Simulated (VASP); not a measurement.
Set up this calculation in VASP 6.6.1, as the native input.

```yaml
Task: single point
Functional: PBE
Potentials_or_basis: VASP PAW PBE potentials, release 64 (Nb_sv)
Cutoff: 520 eV
k_mesh: 32 × 32 × 32
Occupations: fermi-dirac, width 0.0612256 eV
Spin: no spin polarisation
Dipole_correction: no
Further_INCAR_settings: ALGO = Fast; EDIFF = 1e-06; NBANDS = 20
```

The structure of Nb lies in POSCAR:

```
Nb
1.0
    0.0000000000      2.9557762912      2.9557762912
    2.9557762912      0.0000000000      2.9557762912
    2.9557762912      2.9557762912      0.0000000000
Nb
2
Direct
    0.0000000000      0.0000000000      0.0000000000
    0.2500000000      0.2500000000      0.2500000000
```

This isn't the form of Nb at room conditions, which is bcc.

The input as run:

INCAR

```
SYSTEM = Nb
PREC     = Accurate       ! precision mode
ENCUT    = 520            ! plane-wave cutoff, eV
EDIFF    = 1E-6           ! SCF threshold, eV
ISMEAR   = -1             ! smearing method
SIGMA    = 0.06122561905347299 ! smearing width, eV
LREAL    = .False.        ! projectors in reciprocal space
LASPH    = .True.         ! aspherical terms in the spheres
NELM     = 60             ! most SCF steps
ALGO     = Fast           ! electronic algorithm
ISIF     = 2              ! what is computed and relaxed
LWAVE    = .False.        ! write WAVECAR
LCHARG   = .False.        ! write CHGCAR
GGA      = PE             ! functional
NBANDS   = 20             ! bands
```

KPOINTS

```
Automatic mesh
0
Gamma
  32 32 32
  0 0 0
```

Potentials or basis: VASP PAW PBE potentials, release 64 (Nb_sv).

The run is started by

```console
$ cat potpaw_PBE.64/Nb_sv/POTCAR > POTCAR
$ mpirun -np 1 vasp_std > vasp.out
```

It gave:

```yaml
Pressure: -0.2 GPa
Band_gap_on_the_k_mesh: zero (bands 13 and 14 overlap by 1.44 eV)
```

It took 28 min on 1 thread of Intel(R) Xeon(R) Platinum 8259CL CPU @ 2.50GHz (Skylake/Cascade Lake), on a shared host, peak memory 0.77 GiB.
